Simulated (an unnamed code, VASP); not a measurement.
**HfO2 in VASP and in the unnamed code**

```xyz
12
Lattice="5.1180 0.0000 0.0000 0.0000 5.1857 0.0000 -0.8587 0.0000 5.2139" Properties=species:S:1:pos:R:3 pbc="T T T"
Hf    1.2314    0.2059    1.0845
Hf    3.4573    2.7987    1.5224
Hf    3.0279    4.9798    4.1294
Hf    0.8021    2.3870    3.6914
O     1.8842    3.9313    2.5032
O     2.8045    1.3384    0.1038
O     2.3751    1.2544    2.7107
O     1.4549    3.8473    5.1101
O     0.0821    1.7196    1.8076
O     4.6066    4.3124    0.7993
O     4.1773    3.4661    3.4062
O    -0.3473    0.8733    4.4146
```

Alike in both runs: task relaxation of the atoms; functional PBE; k mesh 5 × 5 × 5; occupations fermi-dirac, width 0.02 eV; no spin polarisation.

|  | VASP | unnamed code |
| --- | --- | --- |
| version | VASP 6.6.1 | unnamed code |
| potentials or method | VASP PAW PBE potentials, release 64 (Hf_pv, O) | plane-wave PAW, scalar-relativistic |
| plane-wave cutoff (eV) | 520 | 420 |
| valence electrons in the cell | 88 | 152 |

```csv
,VASP,unnamed code,unnamed code less VASP
"gap on the k mesh at the Fermi level, each at its own relaxed structure (eV)",4.10,4.12,+0.023
```

VASP's potentials hold 88 valence electrons a cell and the unnamed code's 152, so a difference there can come from the potentials and not from the codes. The unnamed code's warnings: stress scf threshold loose.

Spin-orbit coupling is off throughout.

How long it took:

- unnamed code: 87 s of wall time on 1 thread of an Intel Xeon 6975P-C (Granite Rapids), started by `dft run input.yaml --threads 1 --pin off --max-ram 3072MiB --backend cpu --events-out ev --progress --plain --runs-dir out`.

Each run was timed once on a host shared with other jobs, which can slow it. The unnamed code's time covers its whole relaxation, of 6 steps. The unnamed code was a development build.
